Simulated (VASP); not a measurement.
Write the native input for VASP 6.6.1 that does the following.

| Item | Value |
| --- | --- |
| Task | single point |
| Functional | PBE |
| Potentials or basis | VASP PAW PBE potentials, release 64 (Ge_d, Al, S, Sr_sv) |
| Cutoff | 520 eV |
| k mesh | 7 × 7 × 7 |
| Occupations | fermi-dirac, width 0.0151 eV |
| Spin | no spin polarisation |
| Dipole correction | no |
| Further INCAR settings | ALGO = Normal; EDIFF = 1e-06; NBANDS = 37 |

The structure of SrAl2GeS4 lies in POSCAR:

```
SrAl2GeS4
1.0
   -3.3430870000      3.3430870000      3.9252390000
    3.3430870000     -3.3430870000      3.9252390000
    3.3430870000      3.3430870000     -3.9252390000
Ge Al S Sr
1 2 4 1
Direct
    0.5000000000      0.5000000000      0.0000000000
    0.7500000000      0.2500000000      0.5000000000
    0.2500000000      0.7500000000      0.5000000000
    0.5323000000      0.5323000000      0.3766000000
    0.4677000000      0.8443000000      0.0000000000
    0.1557000000      0.1557000000      0.6234000000
    0.8443000000      0.4677000000      0.0000000000
    0.0000000000      0.0000000000      0.0000000000
```

The input as run:

INCAR

```
PREC = Accurate ; ENCUT = 520
EDIFF = 1E-6 ; ISMEAR = -1
SIGMA = 0.0151 ; LREAL = F
LASPH = T ; NELM = 60
ALGO = Normal ; ISIF = 2
LWAVE = F ; LCHARG = T
GGA = PE ; LELF = T
LVHAR = T ; NBANDS = 37
```

KPOINTS

```
Automatic mesh
0
Gamma
  7 7 7
```

Potentials or basis: VASP PAW PBE potentials, release 64 (Ge_d, Al, S, Sr_sv).

Command:

```console
$ cat potpaw_PBE.64/Ge_d/POTCAR potpaw_PBE.64/Al/POTCAR potpaw_PBE.64/S/POTCAR potpaw_PBE.64/Sr_sv/POTCAR > POTCAR
$ mpirun -np 1 vasp_std > vasp.out
```

Results of the run:

| Quantity | Value |
| --- | --- |
| Pressure | 4.4 GPa |
| Largest force | 2.067 eV/Å |
| Band gap on the k mesh | zero (bands 27 and 28 overlap by 0.36 eV) |

Caveat: the cell stands under pressure; forces of over 1 eV/Å act on the atoms, so gaps and moduli don't describe the material at rest.

Wall time 5.4 min on 1 thread of Intel Xeon 8481C, on a shared host, peak memory 0.49 GiB.
